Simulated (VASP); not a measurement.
# HfO2 (a.bB) (Fm-3m) in VASP: notebook

Runs on HfO2 (a.bB). Level: PBEsol. Tasks: single point.

Program: VASP 6.6.1. These are calculated values, not measurements. Logs are shortened: lines on timing, memory, paths and dates and some standing lists are left out, and cuts for length are marked.

## (1) The cell of the first run

It takes space group Fm-3m (No. 225, cubic). The conventional cell has a = 5.045 Å, b = 5.045 Å, c = 5.045 Å, α = 90.00°, β = 90.00°, γ = 90.00°. Hf (site symmetry m-3m) has 8 O at 2.18 Å within 2.9 Å. O (site symmetry -43m) has 4 Hf at 2.18 Å and 6 O at 2.52 Å within 2.9 Å.

## (2) Single point, PBEsol

The input, INCAR:

```
SYSTEM = HfO2
PREC = Accurate ; ENCUT = 600
EDIFF = 1E-6 ; ISMEAR = 0
SIGMA = 0.02 ; LREAL = .FALSE.
LASPH = .TRUE. ; NELM = 120
ALGO = Normal ; ISIF = 2
LWAVE = .FALSE. ; LCHARG = .TRUE.
GGA = PS ; LELF = .TRUE.
LVHAR = .TRUE. ; NBANDS = 18
GGA_COMPAT = .FALSE.
```

The input, KPOINTS:

```
regular mesh
0
G
  8 8 8
  0 0 0
```

The input, POSCAR:

```
HfO2
1.0
    0.0000000000      2.5222516861      2.5222516861
    2.5222516861      0.0000000000      2.5222516861
    2.5222516861      2.5222516861      0.0000000000
Hf O
1 2
Direct
    0.0000000000      0.0000000000      0.0000000000
    0.2500000000      0.2500000000      0.2500000000
    0.7500000000      0.7500000000      0.7500000000
```

Potentials or basis: VASP PAW PBE potentials, release 64 (Hf_pv, O).

Run with:

```bash
> cat potpaw_PBE.64/Hf_pv/POTCAR potpaw_PBE.64/O/POTCAR > POTCAR
> mpirun -np 1 vasp_std > vasp.out
```

OUTCAR:

```text
SYSTEM = HfO2
   PREC = Accurate
   ENCUT = 600
   EDIFF = 1E-6
   ISMEAR = 0
   LREAL = .FALSE.
   LASPH = .TRUE.
   NELM = 120
   ISIF = 2
   GGA = PS

 ion  position               nearest neighbor table
   1  0.000  0.000  0.000-   3 2.18   3 2.18   3 2.18   2 2.18   3 2.18   2 2.18   2 2.18   2 2.18

   2  0.250  0.250  0.250-   1 2.18   1 2.18   1 2.18   1 2.18
   3  0.750  0.750  0.750-   1 2.18   1 2.18   1 2.18   1 2.18

  LATTYP: Found a face centered cubic cell.
 ALAT       =     5.0445033722

  Lattice vectors:

 A1 = (   0.0000000000,   2.5222516861,   2.5222516861)
 A2 = (   2.5222516861,   0.0000000000,   2.5222516861)
 A3 = (   2.5222516861,   2.5222516861,   0.0000000000)

Analysis of symmetry for initial positions (statically):
=====================================================================
 Subroutine PRICEL returns:
 Original cell was already a primitive cell.

 Routine SETGRP: Setting up the symmetry group for a
 face centered cubic supercell.

 Subroutine GETGRP returns: Found 48 space group operations
 (whereof 48 operations were pure point group operations)
 out of a pool of 48 trial point group operations.

The static configuration has the point symmetry O_h .

Analysis of symmetry for dynamics (positions and initial velocities):
=====================================================================
 Subroutine PRICEL returns:
 Original cell was already a primitive cell.

 Routine SETGRP: Setting up the symmetry group for a
 face centered cubic supercell.

 Subroutine GETGRP returns: Found 48 space group operations
 (whereof 48 operations were pure point group operations)
 out of a pool of 48 trial point group operations.

The dynamic configuration has the point symmetry O_h .

 Subroutine INISYM returns: Found 48 space group operations
 (whereof 48 operations are pure point group operations),
 and found     1 'primitive' translations

----------------------------------------------------------------------------------------

                                     Primitive cell

  volume of cell :      32.0919

  direct lattice vectors                    reciprocal lattice vectors
     0.000000000  2.522251686  2.522251686    -0.198235570  0.198235570  0.198235570
     2.522251686  0.000000000  2.522251686     0.198235570 -0.198235570  0.198235570
     2.522251686  2.522251686  0.000000000     0.198235570  0.198235570 -0.198235570

  length of vectors
     3.567002542  3.567002542  3.567002542     0.343354079  0.343354079  0.343354079

  position of ions in fractional coordinates (direct lattice)
     0.000000000  0.000000000  0.000000000
     0.250000000  0.250000000  0.250000000
     0.750000000  0.750000000  0.750000000

  ion indices of the primitive-cell ions
   primitive index   ion index
                 1           1
                 2           2
                 3           3

----------------------------------------------------------------------------------------

 KPOINTS: regular mesh

Automatic generation of k-mesh.
 Grid dimensions read from file:
 generate k-points for:    8    8    8

 Generating k-lattice:

  Cartesian coordinates                     Fractional coordinates (reciprocal lattice)
    -0.024779446  0.024779446  0.024779446     0.125000000  0.000000000  0.000000000
     0.024779446 -0.024779446  0.024779446     0.000000000  0.125000000  0.000000000
     0.024779446  0.024779446 -0.024779446     0.000000000  0.000000000  0.125000000

  Length of vectors
     0.042919260  0.042919260  0.042919260

  Shift w.r.t. Gamma in fractional coordinates (k-lattice)
     0.000000000  0.000000000  0.000000000

 Subroutine IBZKPT returns following result:
 ===========================================

 Found     29 irreducible k-points:

 Following reciprocal coordinates:
            Coordinates               Weight
  0.000000  0.000000  0.000000      1.000000
  0.125000  0.000000  0.000000      8.000000
  0.250000  0.000000  0.000000      8.000000
  0.375000  0.000000  0.000000      8.000000
  0.500000  0.000000  0.000000      4.000000
  0.125000  0.125000  0.000000      6.000000
[... 16 lines left out ...]
  0.500000  0.250000  0.125000     48.000000
 -0.375000  0.250000  0.125000     24.000000
 [... further k-points ...]
   k-points           NKPTS =     29   k-points in BZ     NKDIM =     29   number of bands    NBANDS=     18
   number of dos      NEDOS =    301   number of ions     NIONS =      3
   total plane-waves  NPLWV =  21952
   dimension x,y,z NGX =    28 NGY =   28 NGZ =   28
   dimension x,y,z NGXF=    56 NGYF=   56 NGZF=   56
   ions per type =               1   2
   NGX,Y,Z   is equivalent  to a cutoff of  13.05, 13.05, 13.05 a.u.
   NGXF,Y,Z  is equivalent  to a cutoff of  26.10, 26.10, 26.10 a.u.
 SYSTEM =  HfO2
   PREC   = accura    normal or accurate (medium, high low for compatibility)
   ISTART =      0    job   : 0-new  1-cont  2-samecut
   ICHARG =      2    charge: 1-file 2-atom 10-const
   ISPIN  =      1    spin polarized calculation?
   LNONCOLLINEAR =      F non collinear calculations
   LSORBIT =      F    spin-orbit coupling
   LASPH  =      T    aspherical Exc in radial PAW
   ENCUT  =  600.0 eV  44.10 Ry    6.64 a.u.   7.12  7.12  7.12*2*pi/ulx,y,z
   NELM   =    120;   NELMIN=  2; NELMDL= -5     # of ELM steps
   EDIFF  = 0.1E-05   stopping-criterion for ELM
   LREAL  =      F    real-space projection
   EDIFFG = 0.1E-04   stopping-criterion for IOM
   NSW    =      0    number of steps for IOM
   IBRION =     -1    ionic relax: 0-MD 1-quasi-New 2-CG
   NFREE  =      0    steps in history (QN), initial steepest desc. (CG)
   ISIF   =      2    stress and relaxation
   ISYM   =      2    0-nonsym 1-usesym 2-fastsym
   POTIM  = 0.5000    time-step for ionic-motion
   TEBEG  =    0.0;   TEEND  =   0.0 temperature during run
   PSTRESS=    0.0 pullay stress
   NELECT =      22.0000    total number of electrons
   NUPDOWN=      -1.0000    fix difference up-down
   EMIN   =  10.00;   EMAX   =-10.00  energy-range for DOS
   EFERMI =   0.00;   METHOD = LEGACY
   ISMEAR =     0;   SIGMA  =   0.02  broadening in eV -4-tet -1-fermi 0-gaus
   EFERMI_NEDOS =   21; number of points for ismear=-14 and -15
   IALGO  =     38    algorithm
   IMIX   =      4    mixing-type and parameters
     AMIX     =   0.40;   BMIX     =  1.00
     AMIX_MAG =   1.60;   BMIX_MAG =  1.00
  volume/ion in A,a.u.               =      10.70        72.19
  Fermi-wavevector in a.u.,A,eV,Ry     =   1.443502  2.727823 28.350422  2.083697
  Thomas-Fermi vector in A             =   2.561902
   LORBIT       =      0    0 simple, 1 ext, 2 COOP (PROOUT), +10 PAW based schemes
   GGA     = PS    functional components
   LHFCALC =     F    Hartree Fock is set to
   AEXX    =    0.0000 exact exchange contribution
   IVDW    =     0    specifies the selected vdW correction
   LEPSILON=     F    determine dielectric tensor
   LRPA    =     F    only Hartree local field effects (RPA)
 non-spin polarized calculation
 Gauss-broadening in eV      SIGMA  =   0.02
  energy-cutoff  :      600.00
  volume of cell :       32.09
 maximum number of plane-waves:      1090
   NGX = 15   NGY = 15   NGZ = 15

 number of electron      21.9999993 magnetization

 Free energy of the ion-electron system (eV)
  ---------------------------------------------------
  ext. energy  EPLUGINS =         0.00000000
  ---------------------------------------------------
  free energy    TOTEN  =       -31.63686652 eV

  energy without entropy =      -31.63686652  energy(sigma->0) =      -31.63686652

 E-fermi :   4.4287     XC(G=0): -12.1855

 val. band max:        4.2598122120   @ k =   0.5000   0.5000   0.0000
 cond. band min:       7.9710843464   @ k =   0.5000   0.5000   0.0000
 fundamental gap:      3.7112721345
 Fermi energy:         4.4286818763

 k-point     1 :       0.0000    0.0000    0.0000
  band No.  band energies     occupation
      1     -25.2966      2.00000
      2     -25.2966      2.00000
      3     -25.2966      2.00000
      4     -14.5232      2.00000
      5     -11.3473      2.00000
      6      -1.2354      2.00000
[... 10 lines left out ...]
     17      14.8700      0.00000
     18      17.9365      0.00000

 k-point     2 :       0.1250    0.0000    0.0000
  band No.  band energies     occupation
      1     -25.3708      2.00000
      2     -25.3046      2.00000
      3     -25.3046      2.00000
      4     -14.3029      2.00000
      5     -11.5279      2.00000
      6      -1.0808      2.00000
[... 10 lines left out ...]
     17      14.5880      0.00000
     18      17.7733      0.00000

 k-point     3 :       0.2500    0.0000    0.0000
  band No.  band energies     occupation
      1     -25.5425      2.00000
      2     -25.3239      2.00000
      3     -25.3239      2.00000
      4     -13.7842      2.00000
      5     -11.8866      2.00000
      6      -0.7001      2.00000
[... 10 lines left out ...]
     17      14.0912      0.00000
     18      16.9008      0.00000

 k-point     4 :       0.3750    0.0000    0.0000
  band No.  band energies     occupation
      1     -25.7047      2.00000
      2     -25.3430      2.00000
      3     -25.3430      2.00000
      4     -13.3505      2.00000
      5     -12.0758      2.00000
      6      -0.3254      2.00000
[... 375 lines left out ...]
      4     -13.3349      2.00000
      5     -12.1572      2.00000
      6      -0.6975      2.00000
[... 10 lines left out ...]
     17      14.1799      0.00000
     18      17.4740      0.00000

 k-point    23 :       0.5000    0.2500    0.1250
  band No.  band energies     occupation
      1     -25.6737      2.00000
      2     -25.4628      2.00000
      3     -25.3704      2.00000
      4     -12.9364      2.00000
      5     -12.3050      2.00000
      6      -0.7104      2.00000
[... 10 lines left out ...]
     17      15.0202      0.00000
     18      17.3548      0.00000

 k-point    24 :      -0.3750    0.2500    0.1250
  band No.  band energies     occupation
      1     -25.7047      2.00000
      2     -25.4869      2.00000
      3     -25.3813      2.00000
      4     -12.8570      2.00000
      5     -12.2618      2.00000
      6      -0.7156      2.00000
[... 10 lines left out ...]
     17      15.1648      0.00000
     18      17.3781      0.00000

 [... further k-points ...]

------------------------ aborting loop because EDIFF is reached ----------------------------------------

  FORCE on cell =-STRESS in cart. coord.  units (eV):
  Direction    XX          YY          ZZ          XY          YZ          ZX
  --------------------------------------------------------------------------------------
  -------------------------------------------------------------------------------------
  Total       -0.8083983     -0.8083983     -0.8083983     -0.0000000     -0.0000000     -0.0000000
  in kB      -40.3590306    -40.3590306    -40.3590306     -0.0000000     -0.0000000     -0.0000000
  external PRESSURE =     -40.3590306 kB  Pullay stress =       0.0000000 kB

 VOLUME and BASIS-vectors are now :
 -----------------------------------------------------------------------------
  energy-cutoff  :      600.00
  volume of cell :       32.09
      direct lattice vectors                 reciprocal lattice vectors
     0.000000000  2.522251686  2.522251686    -0.198235570  0.198235570  0.198235570
     2.522251686  0.000000000  2.522251686     0.198235570 -0.198235570  0.198235570
     2.522251686  2.522251686  0.000000000     0.198235570  0.198235570 -0.198235570

 POSITION                                       TOTAL-FORCE (eV/Angst)
 -----------------------------------------------------------------------------------
      0.00000      0.00000      0.00000        -0.000000     -0.000000     -0.000000
      1.26113      1.26113      1.26113         0.000000      0.000000      0.000000
      3.78338      3.78338      3.78338        -0.000000     -0.000000     -0.000000
 -----------------------------------------------------------------------------------
    total drift:                                0.000000      0.000000      0.000000

  FREE ENERGIE OF THE ION-ELECTRON SYSTEM (eV)
  ---------------------------------------------------
  free  energy   TOTEN  =       -31.6368665169 eV

  energy  without entropy=      -31.6368665169  energy(sigma->0) =      -31.63686652
```

It took 8.9 s on 1 thread of Intel Xeon 6975P-C (Granite Rapids), shared host; peak memory 0.17 GiB.

What came out:

```yaml
Free_energy: -31.6369 eV
Pressure: -4.0 GPa
Band_gap_on_the_k_mesh: 3.71 eV, direct
```

Levels at points of the mesh, in eV from the valence-band top:
```tsv
k point	band 8	band 9	band 10	band 11	band 12	band 13	band 14	band 15
(0.00, 0.00, 0.00)	-5.50	-0.62	-0.62	-0.62	3.82	3.82	5.77	10.61
(0.50, 0.00, 0.00)	-3.11	-2.81	-1.87	-1.87	4.58	4.58	7.10	8.89
(0.50, 0.50, 0.00)	-3.54	-1.57	-1.57	0.00	3.71	5.51	6.73	8.27
```

Caveat: the PAW data sets were made with another functional, which shifts forces and pressure a little; spin-orbit coupling is left out, which moves the levels of the heavy elements. A k mesh can miss the band edges.

## (3) Single point, PBEsol

The input, INCAR:

```
ALGO = Normal
EDIFF = 1E-6
ENCUT = 600
GGA = PS
GGA_COMPAT = F
ISIF = 2
ISMEAR = 0
LASPH = T
LCHARG = T
LELF = T
LREAL = F
LVHAR = T
LWAVE = F
NBANDS = 18
NELM = 120
PREC = Accurate
SIGMA = 0.02
```

The input, KPOINTS:

```
k-points
0
Gamma
  8 8 8
```

POSCAR is that of step 2.

Potentials or basis: VASP PAW PBE potentials, release 64 (Hf_pv, O).

Run with:

```bash
> cat potpaw_PBE.64/Hf_pv/POTCAR potpaw_PBE.64/O/POTCAR > POTCAR
> mpirun -np 1 vasp_std > vasp.out
```

Wall time 9 s (1 thread of Intel Xeon 6975P-C (Granite Rapids), shared host); peak memory 0.16 GiB.

Results (log left out):

```yaml
Free_energy: -31.6369 eV
Pressure: -4.0 GPa
Band_gap_on_the_k_mesh: 3.71 eV, direct
```

Levels at points of the mesh, in eV from the valence-band top:
```
           k point  band 7  band 8  band 9  band 10  band 11  band 12  band 13  band 14  band 15  band 16
(0.00, 0.00, 0.00)   -5.50   -5.50   -0.62    -0.62    -0.62     3.82     3.82     5.77    10.61    10.61
(0.50, 0.00, 0.00)   -4.44   -3.11   -2.81    -1.87    -1.87     4.58     4.58     7.10     8.89     9.53
(0.50, 0.50, 0.00)   -3.54   -3.54   -1.57    -1.57     0.00     3.71     5.51     6.73     8.27     8.27
```

Caveat: the PAW data sets were made with another functional, which shifts forces and pressure a little; spin-orbit coupling is left out, which moves the levels of the heavy elements. A k mesh can miss the band edges.
